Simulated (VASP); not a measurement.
Set up this calculation in VASP 6.6.1, as the native input.

```
Task                   : single point
Functional             : PBE
Dispersion             : D3(BJ)
Potentials or basis    : VASP PAW PBE potentials, release 64 (Ti_sv, N)
Cutoff                 : 600 eV
k mesh                 : 18 × 18 × 18
Occupations            : gaussian, width 0.1 eV
Spin                   : no spin polarisation
Dipole correction      : no
Further INCAR settings : ALGO = Normal; EDIFF = 1e-06; NBANDS = 16
```

The structure of TiN lies in POSCAR:

```
TiN
1.0
    0.0000000000      2.1028115535      2.1028115535
    2.1028115535      0.0000000000      2.1028115535
    2.1028115535      2.1028115535      0.0000000000
Ti N
1 1
Direct
    0.0000000000      0.0000000000      0.0000000000
    0.5000000000      0.5000000000      0.5000000000
```

One way to write it, as run:

INCAR

```
PREC = Accurate
ENCUT = 600
EDIFF = 1E-6
ISMEAR = 0
SIGMA = 0.1
LREAL = F
LASPH = T
NELM = 120
ALGO = Normal
ISIF = 2
LWAVE = F
LCHARG = F
GGA = PE
IVDW = 12
NBANDS = 16
GGA_COMPAT = F
```

KPOINTS

```
Automatic mesh
0
Gamma
  18 18 18
```

Potentials or basis: VASP PAW PBE potentials, release 64 (Ti_sv, N).

The run is started by

```console
$ cat potpaw_PBE.64/Ti_sv/POTCAR potpaw_PBE.64/N/POTCAR > POTCAR
$ mpirun -np 1 vasp_std > vasp.out
```

Results of the run:

The pressure is 0.3 GPa and the band gap on the k mesh is zero (an odd number of electrons rules out a gap without spin polarisation). The dispersion energy per atom is -0.481 eV.

Caveat: an odd number of electrons without spin polarisation forces a metal; a magnetic or distorted state may lie lower.

It took 110 s on 1 thread of Intel Xeon 8481C, with other jobs on the host, peak memory 0.21 GiB.
